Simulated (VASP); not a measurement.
# AlGaN2 (Pm) in VASP: further runs, part 2 of 2

VASP 6.6.1. Earlier steps stand in the parts before.

### 4 Single point, LDA (the part above a cut slid along it)

Contents of INCAR:

```
ALGO = Normal
EDIFF = 1E-6
ENCUT = 600
GGA = CA
GGA_COMPAT = F
ISIF = 2
ISMEAR = 0
LASPH = T
LCHARG = F
LREAL = F
LWAVE = F
NBANDS = 51
NELM = 120
PREC = Accurate
SIGMA = 0.05
```

Contents of KPOINTS:

```
k-points
0
Gamma
  7 7 2
```

Contents of POSCAR:

```
AlGaN2
1.0
   -3.1152864692      0.0000000000      0.0000000000
    0.0000000000     -3.1152864692      0.0000000000
    0.0000000000     -0.3115286469     13.1529905387
Al Ga N
3 3 6
Direct
    0.5000000000      0.4876633333      0.1233666667
    0.5000000000      0.4543300000      0.4567000000
    0.5000000000      0.4209966667      0.7900333333
    1.0000000000      0.9709966667      0.2900333333
    1.0000000000      0.9376633333      0.6233666667
    1.0000000000      0.9043300000      0.9567000000
    0.5000000000      0.9796616225      0.2033837749
    0.5000000000      0.9463282892      0.5367171082
    0.5000000000      0.9129949558      0.8700504416
    0.0000000000      0.4956650442      0.0433495584
    0.0000000000      0.4623317108      0.3766828918
    0.0000000000      0.4289983775      0.7100162251
```

Potentials or basis: VASP PAW LDA potentials, release 64 (Al, Ga_d, N).

Started as:

```sh
cat potpaw_LDA.64/Al/POTCAR potpaw_LDA.64/Ga_d/POTCAR potpaw_LDA.64/N/POTCAR > POTCAR
mpirun -np 1 vasp_std > vasp.out
```

OUTCAR:

```text
EDIFF = 1E-6
   ENCUT = 600
   GGA = CA
   ISIF = 2
   ISMEAR = 0
   LASPH = T
   LREAL = F
   NELM = 120
   PREC = Accurate

 ion  position               nearest neighbor table
   1  0.500  0.488  0.123-   7 1.88   7 1.88  10 1.88  10 1.88   6 2.96   6 2.96   4 3.11   4 3.11
                             4 3.11   4 3.11
   2  0.500  0.454  0.457-   8 1.88  11 1.88  11 1.88   8 1.88   4 3.11   4 3.11   5 3.11   5 3.11
                             4 3.11   4 3.11   5 3.11   5 3.11
   3  0.500  0.421  0.790-  12 1.88  12 1.88   9 1.88   9 1.88   5 3.11   5 3.11   5 3.11   5 3.11
                             6 3.11   6 3.11   6 3.11   6 3.11
   4  0.000  0.971  0.290-   7 1.93   7 1.93  11 1.93  11 1.93   1 3.11   1 3.11   1 3.11   1 3.11
                             2 3.11   2 3.11   2 3.11   2 3.11
   5  0.000  0.938  0.623-  12 1.93  12 1.93   8 1.93   8 1.93   3 3.11   3 3.11   3 3.11   3 3.11
                             2 3.11   2 3.11   2 3.11   2 3.11
   6  0.000  0.904  0.957-  10 1.69   9 1.93   9 1.93  10 2.19   1 2.96   1 2.96   3 3.11   3 3.11
                             3 3.11   3 3.11
   7  0.500  0.980  0.203-   1 1.88   1 1.88   4 1.93   4 1.93
   8  0.500  0.946  0.537-   2 1.88   2 1.88   5 1.93   5 1.93
   9  0.500  0.913  0.870-   3 1.88   3 1.88   6 1.93   6 1.93
  10  0.000  0.496  0.043-   6 1.69   1 1.88   1 1.88   6 2.19
  11  0.000  0.462  0.377-   2 1.88   2 1.88   4 1.93   4 1.93
  12  0.000  0.429  0.710-   3 1.88   3 1.88   5 1.93   5 1.93

  LATTYP: Found a simple monoclinic cell.
 ALAT       =     3.1152864692
 B/A-ratio  =     1.0000000000
 C/A-ratio  =     4.2232646758
 COS(beta)  =    -0.0236783644

  Lattice vectors:

 A1 = (   0.0000000000,  -3.1152864692,   0.0000000000)
 A2 = (  -3.1152864692,   0.0000000000,   0.0000000000)
 A3 = (   0.0000000000,   0.3115286469, -13.1529905387)

Analysis of symmetry for initial positions (statically):
=====================================================================
 Subroutine PRICEL returns:
 Original cell was already a primitive cell.

 Routine SETGRP: Setting up the symmetry group for a
 simple monoclinic supercell.

 Subroutine GETGRP returns: Found  2 space group operations
 (whereof  2 operations were pure point group operations)
 out of a pool of  4 trial point group operations.

The static configuration has the point symmetry C_1h.

Analysis of symmetry for dynamics (positions and initial velocities):
=====================================================================
 Subroutine PRICEL returns:
 Original cell was already a primitive cell.

 Routine SETGRP: Setting up the symmetry group for a
 simple monoclinic supercell.

 Subroutine GETGRP returns: Found  2 space group operations
 (whereof  2 operations were pure point group operations)
 out of a pool of  4 trial point group operations.

The dynamic configuration has the point symmetry C_1h.

 Subroutine INISYM returns: Found  2 space group operations
 (whereof  2 operations are pure point group operations),
 and found     1 'primitive' translations

----------------------------------------------------------------------------------------

                                     Primitive cell

  volume of cell :     127.6499

  direct lattice vectors                    reciprocal lattice vectors
[... 92 lines left out ...]
   dimension x,y,z NGX =    28 NGY =   28 NGZ =  108
   dimension x,y,z NGXF=    56 NGYF=   56 NGZF=  216
   ions per type =               3   3   6
   NGX,Y,Z   is equivalent  to a cutoff of  14.94, 14.94, 13.65 a.u.
   NGXF,Y,Z  is equivalent  to a cutoff of  29.88, 29.88, 27.29 a.u.
 SYSTEM =  unknown system
   PREC   = accura    normal or accurate (medium, high low for compatibility)
   ISTART =      0    job   : 0-new  1-cont  2-samecut
   ICHARG =      2    charge: 1-file 2-atom 10-const
   ISPIN  =      1    spin polarized calculation?
   LNONCOLLINEAR =      F non collinear calculations
   LSORBIT =      F    spin-orbit coupling
   LASPH  =      T    aspherical Exc in radial PAW
   ENCUT  =  600.0 eV  44.10 Ry    6.64 a.u.   6.22  6.22 26.28*2*pi/ulx,y,z
   NELM   =    120;   NELMIN=  2; NELMDL= -5     # of ELM steps
   EDIFF  = 0.1E-05   stopping-criterion for ELM
   LREAL  =      F    real-space projection
   EDIFFG = 0.1E-04   stopping-criterion for IOM
   NSW    =      0    number of steps for IOM
   IBRION =     -1    ionic relax: 0-MD 1-quasi-New 2-CG
   NFREE  =      0    steps in history (QN), initial steepest desc. (CG)
   ISIF   =      2    stress and relaxation
   ISYM   =      2    0-nonsym 1-usesym 2-fastsym
   POTIM  = 0.5000    time-step for ionic-motion
   TEBEG  =    0.0;   TEEND  =   0.0 temperature during run
   PSTRESS=    0.0 pullay stress
   NELECT =      78.0000    total number of electrons
   NUPDOWN=      -1.0000    fix difference up-down
   EMIN   =  10.00;   EMAX   =-10.00  energy-range for DOS
   EFERMI =   0.00;   METHOD = LEGACY
   ISMEAR =     0;   SIGMA  =   0.05  broadening in eV -4-tet -1-fermi 0-gaus
   EFERMI_NEDOS =   21; number of points for ismear=-14 and -15
   IALGO  =     38    algorithm
   IMIX   =      4    mixing-type and parameters
     AMIX     =   0.40;   BMIX     =  1.00
     AMIX_MAG =   1.60;   BMIX_MAG =  1.00
  volume/ion in A,a.u.               =      10.64        71.79
  Fermi-wavevector in a.u.,A,eV,Ry     =   1.389205  2.625216 26.257739  1.929889
  Thomas-Fermi vector in A             =   2.513258
   LORBIT       =      0    0 simple, 1 ext, 2 COOP (PROOUT), +10 PAW based schemes
   GGA     = CA    functional components
   LHFCALC =     F    Hartree Fock is set to
   AEXX    =    0.0000 exact exchange contribution
   IVDW    =     0    specifies the selected vdW correction
   LEPSILON=     F    determine dielectric tensor
   LRPA    =     F    only Hartree local field effects (RPA)
 non-spin polarized calculation
 Gauss-broadening in eV      SIGMA  =   0.05
  energy-cutoff  :      600.00
  volume of cell :      127.65
 maximum number of plane-waves:      4283
 NGX is ok and might be reduce to    28
   NGX = 13   NGY = 13   NGZ = 53

 number of electron      78.0000000 magnetization

 Free energy of the ion-electron system (eV)
  ---------------------------------------------------
  ext. energy  EPLUGINS =         0.00000000
  ---------------------------------------------------
  free energy    TOTEN  =       -90.26747323 eV

  energy without entropy =      -90.26747323  energy(sigma->0) =      -90.26747323

 E-fermi :   5.8950     XC(G=0): -11.8401

 val. band max:        5.6655149458   @ k =   0.0000   0.0000   0.0000
 cond. band min:       8.6837791625   @ k =   0.0000   0.0000   0.0000
 fundamental gap:      3.0182642168
 Fermi energy:         5.8949792940

 k-point     1 :       0.0000    0.0000    0.0000
  band No.  band energies     occupation
      1     -10.0131      2.00000
      2      -9.5865      2.00000
      3      -9.4423      2.00000
      4      -8.7964      2.00000
      5      -8.6178      2.00000
      6      -8.4938      2.00000
[... 1285 lines left out ...]
     50      14.7120      0.00000
     51      14.7805      0.00000

 [... further k-points ...]

------------------------ aborting loop because EDIFF is reached ----------------------------------------

  FORCE on cell =-STRESS in cart. coord.  units (eV):
  Direction    XX          YY          ZZ          XY          YZ          ZX
  --------------------------------------------------------------------------------------
  -------------------------------------------------------------------------------------
  Total        0.5041308      3.5493455      4.1435224      0.0000000      6.1919764      0.0000000
  in kB        6.3275166     44.5490428     52.0067591      0.0000000     77.7176015      0.0000000
  external PRESSURE =      34.2944395 kB  Pullay stress =       0.0000000 kB

 VOLUME and BASIS-vectors are now :
 -----------------------------------------------------------------------------
  energy-cutoff  :      600.00
  volume of cell :      127.65
      direct lattice vectors                 reciprocal lattice vectors
    -3.115286469  0.000000000  0.000000000    -0.320997767  0.000000000  0.000000000
     0.000000000 -3.115286469  0.000000000     0.000000000 -0.320997767 -0.007602834
     0.000000000 -0.311528647 13.152990539     0.000000000  0.000000000  0.076028337

 POSITION                                       TOTAL-FORCE (eV/Angst)
 -----------------------------------------------------------------------------------
     -1.55764     -1.55764      1.62264         0.000000      0.281176      0.064220
     -1.55764     -1.55764      6.00697         0.000000      0.000885     -0.010977
     -1.55764     -1.55764     10.39130         0.000000      0.054166     -0.033579
      0.00000     -3.11529      3.81481         0.000000      0.001527     -0.008437
      0.00000     -3.11529      8.19914         0.000000      0.003085     -0.007963
      0.00000     -3.11529     12.58347         0.000000     -4.195290     -2.810659
     -1.55764     -3.11529      2.67510         0.000000     -0.001763     -0.018378
     -1.55764     -3.11529      7.05944         0.000000     -0.003741     -0.019611
     -1.55764     -3.11529     11.44377         0.000000     -0.476921     -0.107303
      0.00000     -1.55764      0.57018         0.000000      4.380820      2.869690
      0.00000     -1.55764      4.95451         0.000000      0.000095      0.040682
      0.00000     -1.55764      9.33884         0.000000     -0.044038      0.042315
 -----------------------------------------------------------------------------------
    total drift:                                0.000000     -0.000034     -0.000896

  FREE ENERGIE OF THE ION-ELECTRON SYSTEM (eV)
  ---------------------------------------------------
  free  energy   TOTEN  =       -90.2674732312 eV

  energy  without entropy=      -90.2674732312  energy(sigma->0) =      -90.26747323
```

Wall time 6.6 min (1 thread of Oxide Virtual Turin-like, shared host); peak memory 0.32 GiB.

Results:

- Free energy: -90.2675 eV
- Pressure: 3.4 GPa
- Largest force: 5.237 eV/Å
- Band gap on the k mesh: 3.02 eV

Forces in eV/Å, atoms in the order of the input:
```
Al   0.000  0.281  0.064
Al   0.000  0.001 -0.011
Al   0.000  0.054 -0.034
Ga   0.000  0.002 -0.008
Ga   0.000  0.003 -0.008
Ga   0.000 -4.195 -2.811
N    0.000 -0.002 -0.018
N    0.000 -0.004 -0.020
N    0.000 -0.477 -0.107
N    0.000  4.381  2.870
N    0.000  0.000  0.041
N    0.000 -0.044  0.042
```

Stress tensor (GPa, compression positive):
```
0.63 0.00 0.00
0.00 4.45 7.77
0.00 7.77 5.20
```

Levels at points of the mesh, in eV from the valence-band top:
```
           k point  band 36  band 37  band 38  band 39  band 40  band 41  band 42  band 43
(0.00, 0.00, 0.00)    -0.61    -0.22    -0.01     0.00     3.02     3.50     4.50     4.55
(0.00, 0.00, 0.50)    -0.23    -0.19    -0.18    -0.16     3.47     3.54     3.91     4.01
```

Caveat: the cell differs from its parent crystal (the part above a cut slid along it); the cell stands under pressure; forces of over 1 eV/Å act on the atoms, so gaps and moduli don't describe the material at rest.

### 5 Single point, LDA (the part above a cut slid along it)

Contents of INCAR:

```
SYSTEM = AlGaN2
  PREC = Accurate
  ENCUT = 600
  EDIFF = 1E-6
  ISMEAR = 0
  SIGMA = 0.05
  LREAL = .FALSE.
  LASPH = .TRUE.
  NELM = 120
  ALGO = Normal
  ISIF = 2
  LWAVE = .FALSE.
  LCHARG = .TRUE.
  LELF = .TRUE.
  LVHAR = .TRUE.
  NBANDS = 51
  GGA_COMPAT = .FALSE.
```

Contents of KPOINTS:

```
regular mesh
0
G
  7 7 2
  0 0 0
```

Contents of POSCAR:

```
AlGaN2
1.0
   -3.1152864692      0.0000000000      0.0000000000
    0.0000000000     -3.1152864692      0.0000000000
    0.0000000000     -0.9345859408     13.1529905387
Al Ga N
3 3 6
Direct
    0.5000000000      0.4629900000      0.1233666667
    0.5000000000      0.3629900000      0.4567000000
    0.5000000000      0.2629900000      0.7900333333
    1.0000000000      0.9129900000      0.2900333333
    1.0000000000      0.8129900000      0.6233666667
    1.0000000000      0.7129900000      0.9567000000
    0.5000000000      0.9389848675      0.2033837749
    0.5000000000      0.8389848675      0.5367171082
    0.5000000000      0.7389848675      0.8700504416
    0.0000000000      0.4869951325      0.0433495584
    0.0000000000      0.3869951325      0.3766828918
    0.0000000000      0.2869951325      0.7100162251
```

Started as:

```sh
cat potpaw_LDA.64/Al/POTCAR potpaw_LDA.64/Ga_d/POTCAR potpaw_LDA.64/N/POTCAR > POTCAR
mpirun -np 1 vasp_std > vasp.out
```

Run time: 5.7 min. Hardware: 1 thread of Oxide Virtual Turin-like, shared host; peak memory 0.32 GiB.

It converged, with:

```
Free energy            : -82.3941 eV
Pressure               : 26.5 GPa
Largest force          : 45.521 eV/Å
Band gap on the k mesh : 2.77 eV
```

Forces in eV/Å, atoms in the order of the input:
```
Al    0.000   0.504   0.594
Al    0.000   0.001  -0.013
Al    0.000   0.094  -0.228
Ga    0.000   0.008  -0.018
Ga    0.000   0.007   0.005
Ga    0.000 -20.780 -39.776
N     0.000   0.040  -0.046
N     0.000  -0.007  -0.018
N     0.000  -1.016  -0.868
N     0.000  21.228  40.268
N     0.000   0.004   0.043
N     0.000  -0.082   0.058
```

Stress tensor (GPa, compression positive):
```
 0.17  0.00  0.00
 0.00 17.79 33.54
 0.00 33.54 61.48
```

Levels at points of the mesh, in eV from the valence-band top:
```csv
k point,band 37,band 38,band 39,band 40,band 41,band 42
"(0.00, 0.00, 0.00)",-0.24,-0.18,0.00,2.77,3.60,4.19
"(0.00, 0.00, 0.50)",-0.26,-0.15,-0.10,3.10,3.63,3.73
```

Caveat: the cell differs from its parent crystal (the part above a cut slid along it); atoms lie so close that the PAW spheres overlap strongly, which falsifies energies and pressures; the stress differs along the axes, from 0 to 61 GPa; forces of over 1 eV/Å act on the atoms, so gaps and moduli don't describe the material at rest.

### 6 The runs side by side

| cell | gap on the mesh (eV) | pressure (GPa) | largest force (eV/Å) |
| --- | --- | --- | --- |
| a = 3.115, b = 3.115, c = 13.168 Å, angles 87.3, 90.0, 90.0°, 12 atoms | 2.88 | 11.9 | 18.35 |
| a = 3.115, b = 3.115, c = 13.212 Å, angles 84.6, 90.0, 90.0°, 12 atoms | 2.76 | 44.1 | 84.25 |
| a = 3.115, b = 3.115, c = 13.157 Å, angles 88.6, 90.0, 90.0°, 12 atoms | 3.02 | 3.4 | 5.24 |
| a = 3.115, b = 3.115, c = 13.186 Å, angles 85.9, 90.0, 90.0°, 12 atoms | 2.77 | 26.5 | 45.52 |

Alike in all rows: task single point; level LDA; potentials or basis VASP PAW LDA potentials, release 64 (Al, Ga_d, N); no spin polarisation; k mesh 7 × 7 × 2; cutoff (eV) 600; smearing gaussian 0.05 eV.

Caveats: forces of over 1 eV/Å act on the atoms, so gaps and moduli don't describe the material at rest; atoms lie so close that the PAW spheres overlap strongly, which falsifies energies and pressures (at least some runs); the stress differs along the axes, from 0 to 22 GPa (at least some runs); the stress differs along the axes, from 0 to 122 GPa (at least some runs); the cell stands under pressure (at least some runs); the stress differs along the axes, from 0 to 61 GPa (at least some runs).

Total energies depend on the potentials used, so only differences within one code and one set of settings carry meaning.
